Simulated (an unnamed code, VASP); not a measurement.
One calculation of ZnS, two programs

```
Zn S
1.0
     3.87300    0.00000    0.00000
    -1.93650    3.35412    0.00000
     0.00000    0.00000    6.34309
Zn S
2 2
Direct
  0.33333 0.66667 0.00000
  0.66667 0.33333 0.50000
  0.33333 0.66667 0.37480
  0.66667 0.33333 0.87480
```

Change from the starting cell: volume scaled by 1.04, ions relaxed.

Alike in both runs: task relaxation of the atoms; functional PBE; k mesh 13 × 13 × 7; occupations fermi-dirac, width 0.02 eV; no spin polarisation.

|  | VASP | unnamed code |
| --- | --- | --- |
| version | VASP 6.6.1 | unnamed code |
| potentials or method | VASP PAW PBE potentials, release 64 (Zn, S) | plane-wave PAW, scalar-relativistic |
| plane-wave cutoff (eV) | 520 | 420 |
| valence electrons in the cell | 36 | 36 |

|  | VASP | unnamed code | unnamed code less VASP |
| --- | --- | --- | --- |
| gap on the k mesh at the Fermi level, each at its own relaxed structure (eV) | 1.99 | 1.99 | -0.002 |

The unnamed code's warnings: stress scf threshold loose.

Noted on VASP's run: the relaxation stopped at its first step, so nothing moved.

How long it took:

- unnamed code: 16 s of wall time on 1 thread of an Intel Xeon 6975P-C (Granite Rapids), started by `dft run input.yaml --threads 1 --pin off --max-ram 3072MiB --backend cpu --events-out ev --progress --plain --runs-dir out`.

Each run was timed once on a shared host, so it is rough. The unnamed code's time covers its whole relaxation, of 2 steps. The unnamed code was a development build. These times show the scale of the cost.
